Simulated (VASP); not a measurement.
# BN (P6_3/mmc) in VASP: further runs, part 2 of 2

VASP 6.6.1.

## Step 3: Single point, LDA

Contents of INCAR:

```
PREC = Accurate
ENCUT = 600
EDIFF = 1E-6
ISMEAR = 0
SIGMA = 0.01
LREAL = False
LASPH = True
NELM = 120
ALGO = Normal
ISIF = 2
LWAVE = False
LCHARG = True
GGA = CA
LELF = True
LVHAR = True
NBANDS = 16
GGA_COMPAT = False
```

Contents of KPOINTS:

```
regular mesh
0
Gamma
  6 6 2
```

Contents of POSCAR:

```
BN
1.0
    2.4913353474      0.0000000000      0.0000000000
   -1.2456676737      2.1575597002      0.0000000000
    0.0000000000      0.0000000000      4.0010591824
B N
2 2
Direct
    0.0000000000      0.0000000000      0.0000000000
    0.0000000000      0.0000000000      0.5000000000
    0.3333333333      0.6666666667      0.2500000000
    0.6666666667      0.3333333333      0.7500000000
```

Potentials or basis: VASP PAW LDA potentials, release 64 (B, N).

The run is started by

```console
$ cat potpaw_LDA.64/B/POTCAR potpaw_LDA.64/N/POTCAR > POTCAR
$ mpirun -np 1 vasp_std > vasp.out
```

OUTCAR:

```text
PREC = Accurate
   ENCUT = 600
   EDIFF = 1E-6
   ISMEAR = 0
   LREAL = False
   LASPH = True
   NELM = 120
   ISIF = 2
   GGA = CA

 ion  position               nearest neighbor table
   1  0.000  0.000  0.000-   3 1.75   4 1.75   4 1.75   3 1.75   4 1.75   3 1.75   2 2.00   2 2.00

   2  0.000  0.000  0.500-   3 1.75   4 1.75   4 1.75   3 1.75   4 1.75   3 1.75   1 2.00   1 2.00

   3  0.333  0.667  0.250-   1 1.75   2 1.75   1 1.75   2 1.75   1 1.75   2 1.75
   4  0.667  0.333  0.750-   1 1.75   2 1.75   1 1.75   2 1.75   1 1.75   2 1.75

  LATTYP: Found a hexagonal cell.
 ALAT       =     2.4913353474
 C/A-ratio  =     1.6059898105

  Lattice vectors:

 A1 = (   2.4913353474,   0.0000000000,   0.0000000000)
 A2 = (  -1.2456676737,   2.1575597002,   0.0000000000)
 A3 = (   0.0000000000,   0.0000000000,   4.0010591824)

Analysis of symmetry for initial positions (statically):
=====================================================================
 Subroutine PRICEL returns:
 Original cell was already a primitive cell.

 Routine SETGRP: Setting up the symmetry group for a
 hexagonal supercell.

 Subroutine GETGRP returns: Found 24 space group operations
 (whereof 12 operations were pure point group operations)
 out of a pool of 24 trial point group operations.

The static configuration has the point symmetry D_3d.
 The point group associated with its full space group is D_6h.

Analysis of symmetry for dynamics (positions and initial velocities):
=====================================================================
 Subroutine PRICEL returns:
 Original cell was already a primitive cell.

 Routine SETGRP: Setting up the symmetry group for a
 hexagonal supercell.

 Subroutine GETGRP returns: Found 24 space group operations
 (whereof 12 operations were pure point group operations)
 out of a pool of 24 trial point group operations.

The dynamic configuration has the point symmetry D_3d.
 The point group associated with its full space group is D_6h.

[... 112 lines left out ...]
  volume/ion in A,a.u.               =       5.38        36.28
  Fermi-wavevector in a.u.,A,eV,Ry     =   1.483400  2.803219 29.939272  2.200474
  Thomas-Fermi vector in A             =   2.597066
   LORBIT       =      0    0 simple, 1 ext, 2 COOP (PROOUT), +10 PAW based schemes
   GGA     = CA    functional components
   LHFCALC =     F    Hartree Fock is set to
   AEXX    =    0.0000 exact exchange contribution
   IVDW    =     0    specifies the selected vdW correction
   LEPSILON=     F    determine dielectric tensor
   LRPA    =     F    only Hartree local field effects (RPA)
 non-spin polarized calculation
 Gauss-broadening in eV      SIGMA  =   0.01
  energy-cutoff  :      600.00
  volume of cell :       21.51
 maximum number of plane-waves:       732
 NGX is ok and might be reduce to    20
   NGX =  9   NGY =  9   NGZ = 15

 number of electron      16.0000001 magnetization

 Free energy of the ion-electron system (eV)
  ---------------------------------------------------
  ext. energy  EPLUGINS =         0.00000000
  ---------------------------------------------------
  free energy    TOTEN  =       -31.81583680 eV

  energy without entropy =      -31.81583680  energy(sigma->0) =      -31.81583680

 E-fermi :  10.2340     XC(G=0): -13.8361

 val. band max:       10.1816204398   @ k =   0.1667   0.0000   0.0000
 cond. band min:      11.8272053487   @ k =   0.3333   0.3333   0.0000
 fundamental gap:      1.6455849089
 Fermi energy:        10.2340218376

 k-point     1 :       0.0000    0.0000    0.0000
  band No.  band energies     occupation
      1     -11.9806      2.00000
      2      -6.8221      2.00000
      3      -2.0067      2.00000
      4       8.6938      2.00000
      5       8.6938      2.00000
      6       9.5065      2.00000
[... 243 lines left out ...]
      3      -0.3660      2.00000
      4      -0.3660      2.00000
      5       0.1097      2.00000
      6       0.1097      2.00000
[... 8 lines left out ...]
     15      25.7406      0.00000
     16      25.7406      0.00000

------------------------ aborting loop because EDIFF is reached ----------------------------------------

  FORCE on cell =-STRESS in cart. coord.  units (eV):
  Direction    XX          YY          ZZ          XY          YZ          ZX
  --------------------------------------------------------------------------------------
  -------------------------------------------------------------------------------------
  Total       -1.4668750     -1.4668750     -0.7708432      0.0000000     -0.0000000      0.0000000
  in kB     -109.2782404   -109.2782404    -57.4257447      0.0000000     -0.0000000      0.0000000
  external PRESSURE =     -91.9940752 kB  Pullay stress =       0.0000000 kB

 VOLUME and BASIS-vectors are now :
 -----------------------------------------------------------------------------
  energy-cutoff  :      600.00
  volume of cell :       21.51
      direct lattice vectors                 reciprocal lattice vectors
     2.491335347  0.000000000  0.000000000     0.401391166  0.231743298  0.000000000
    -1.245667674  2.157559700  0.000000000     0.000000000  0.463486595  0.000000000
     0.000000000  0.000000000  4.001059182     0.000000000  0.000000000  0.249933819

 POSITION                                       TOTAL-FORCE (eV/Angst)
 -----------------------------------------------------------------------------------
      0.00000      0.00000      0.00000        -0.000000      0.000000      0.000000
      0.00000      0.00000      2.00053        -0.000000      0.000000      0.000000
     -0.00000      1.43837      1.00026         0.000000      0.000000     -0.000000
      1.24567      0.71919      3.00079        -0.000000      0.000000      0.000000
 -----------------------------------------------------------------------------------
    total drift:                                0.000000     -0.000000      0.000000

  FREE ENERGIE OF THE ION-ELECTRON SYSTEM (eV)
  ---------------------------------------------------
  free  energy   TOTEN  =       -31.8158368036 eV

  energy  without entropy=      -31.8158368036  energy(sigma->0) =      -31.81583680
```

Wall time 7.6 s (1 thread of Intel Xeon 8259CL, shared host); peak memory 0.12 GiB.

Results:

| Property | Result |
| --- | --- |
| Free energy | -31.8158 eV |
| Pressure | -9.2 GPa |
| Band gap on the k mesh | 1.65 eV, indirect (least direct gap 5.50 eV) |

Stress tensor (GPa, compression positive):
```
-10.93   0.00   0.00
  0.00 -10.93   0.00
  0.00   0.00  -5.74
```

Levels at points of the mesh, in eV from the valence-band top:
```
           k point  band 4  band 5  band 6  band 7  band 8  band 9  band 10  band 11  band 12  band 13
(0.00, 0.00, 0.00)   -1.49   -1.49   -0.68   -0.68   -0.21    5.85     8.13     8.13     8.41     8.51
(0.50, 0.00, 0.00)   -9.79   -8.35   -5.74   -4.32   -0.58    5.22     5.60     5.96     6.36    10.33
(0.00, 0.00, 0.50)   -6.00   -0.97   -0.97   -0.97   -0.97    7.15     7.15     7.62     7.62     7.62
(0.50, 0.00, 0.50)  -12.20   -3.93   -3.93   -3.25   -3.25    4.79     4.79     7.48     7.48    10.44
```

Caveat: the k points lie up to 0.79 Å⁻¹ apart. A k mesh can miss the band edges.
